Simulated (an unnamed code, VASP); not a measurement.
# Two plane-wave programs on HfO2

```
CELL_PARAMETERS angstrom
3.55802 0.00000 0.00000
0.00000 3.55802 0.00000
0.00000 0.00000 5.17186
ATOMIC_POSITIONS crystal
Hf 0.37199 0.50000 0.55049
Hf 0.00000 0.00000 0.00000
O 0.00000 0.50000 0.69721
O 0.50000 0.00000 0.80279
O 0.50000 0.00000 0.30279
O 0.00000 0.50000 0.19721
```

Alike in both runs: task single point; functional PBE; k mesh 6 × 6 × 6; occupations gaussian, width 0.05 eV; no spin polarisation.

```csv
,VASP,unnamed code
version,VASP 6.6.1,unnamed code
potentials or method,"VASP PAW PBE potentials, release 64 (Hf_pv, O)","scalar-relativistic, plane waves, PAW"
plane-wave cutoff (eV),520,420
valence electrons in the cell,44,76
```

The unnamed code gave:

* gap on the k mesh at the Fermi level (eV): 3.31
* least direct gap on the mesh (eV): 3.46
* rms of the force components (eV/Å): 9.162

Q: What did VASP give for the same quantities?

A: gap on the k mesh at the Fermi level (eV): 3.27; least direct gap on the mesh (eV): 3.43; rms of the force components (eV/Å): 9.819.

Atom by atom the forces differ by 0.666 eV/Å (rms over components). VASP's potentials hold 44 valence electrons a cell and the unnamed code's 76, so a difference there can come from the potentials and not from the codes.

Neither program's run includes spin-orbit coupling.

Cost of the runs:

|  | VASP | unnamed code |
| --- | --- | --- |
| wall time | not given | 22 s |
| run on | 1 core | 2 threads |
| processor | Intel Xeon Platinum 8488C (Sapphire Rapids) | Intel Xeon at 2.5 GHz (Skylake/Cascade Lake) |
| launch command | `mpirun -np 1 vasp_std > vasp.out` | `dft run input.yaml --threads 2 --pin off --max-ram 5120MiB --backend cpu --events-out ev --progress --plain --runs-dir out` |

Each time is that of a single run on a shared host, so it is rough. A time includes anything else that the run computed. The unnamed code was a development build.
